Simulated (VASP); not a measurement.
A run of VASP 6.6.1 is set up as follows.

Contents of POSCAR:

```
TiNi
1.0
    2.9054355700      0.0000000000      0.0000000000
   -0.6494283700      4.6575229400      0.0000000000
    0.0000000000      0.0000000000      4.1371500200
Ni Ti
2 2
Direct
    0.5887000000      0.2816000000      0.2500000000
    0.4113000000      0.7184000000      0.7500000000
    0.0387000000      0.1748000000      0.7500000000
    0.9613000000      0.8252000000      0.2500000000
```

INCAR.step1

```
SYSTEM = TiNi
PREC     = Accurate       ! precision mode
ENCUT    = 520            ! plane-wave cutoff, eV
ISMEAR   = -5             ! smearing method
SIGMA    = 0.0473         ! smearing width, eV
LREAL    = .FALSE.        ! projectors in reciprocal space
LASPH    = .TRUE.         ! aspherical terms in the spheres
NELM     = 100            ! most SCF steps
LMAXMIX  = 4              ! l up to which the mixer works
NBANDS   = 30             ! bands
GGA      = PE             ! functional
ALGO     = Normal         ! electronic algorithm
EDIFF    = 1E-4           ! SCF threshold, eV
LWAVE    = .TRUE.         ! write WAVECAR
LCHARG   = .FALSE.        ! write CHGCAR
```

INCAR.step2

```
SYSTEM = TiNi
PREC     = Accurate       ! precision mode
ENCUT    = 520            ! plane-wave cutoff, eV
EDIFF    = 1E-6           ! SCF threshold, eV
ISMEAR   = -1             ! smearing method
SIGMA    = 0.0473         ! smearing width, eV
LREAL    = .FALSE.        ! projectors in reciprocal space
LASPH    = .TRUE.         ! aspherical terms in the spheres
NELM     = 100            ! most SCF steps
ALGO     = Normal         ! electronic algorithm
ISIF     = 2              ! what is computed and relaxed
LWAVE    = .FALSE.        ! write WAVECAR
LCHARG   = .FALSE.        ! write CHGCAR
LMAXMIX  = 4              ! l up to which the mixer works
METAGGA  = R2SCAN         ! meta-GGA
LMIXTAU  = .TRUE.       
LORBIT   = 11             ! projections on sites
NBANDS   = 30             ! bands
ISTART   = 1
```

The input KPOINTS:

```
Automatic mesh
0
G
  10 6 7
  0 0 0
```

Potentials or basis: VASP PAW PBE potentials, release 64 (Ni, Ti_sv).

The run is started by

```console
$ cat potpaw_PBE.64/Ni/POTCAR potpaw_PBE.64/Ti_sv/POTCAR > POTCAR
$ cp INCAR.step1 INCAR
$ mpirun -np 1 vasp_std > vasp.out
$ cp INCAR.step2 INCAR
$ mpirun -np 1 vasp_std > vasp.out
```

Q: Estimate the band gap on the k mesh.

A: Zero (band 22 reaches 9.25 eV, above the bottom of band 23 at 8.64 eV).

Q: Predict the largest force.

A: 1.940 eV/Å.

Q: Estimate the pressure.

A: -2.1 GPa.

Stress tensor (GPa, compression positive):
```
-7.79  3.18  0.00
 3.18 -1.69  0.00
 0.00  0.00  3.24
```

Caveat: the PAW data sets were made with another functional, which shifts forces and pressure a little; tetrahedron occupations give inexact forces and stress in metals. Spin polarisation is off, so any magnetic state and its effect on volume and gap are missing.

Time and hardware: the r2SCAN single point behind this (4 atoms in its input) took 12 min (wall time) on one MPI rank of Intel Xeon Platinum 8259CL (Skylake/Cascade Lake). The host was shared with other jobs.
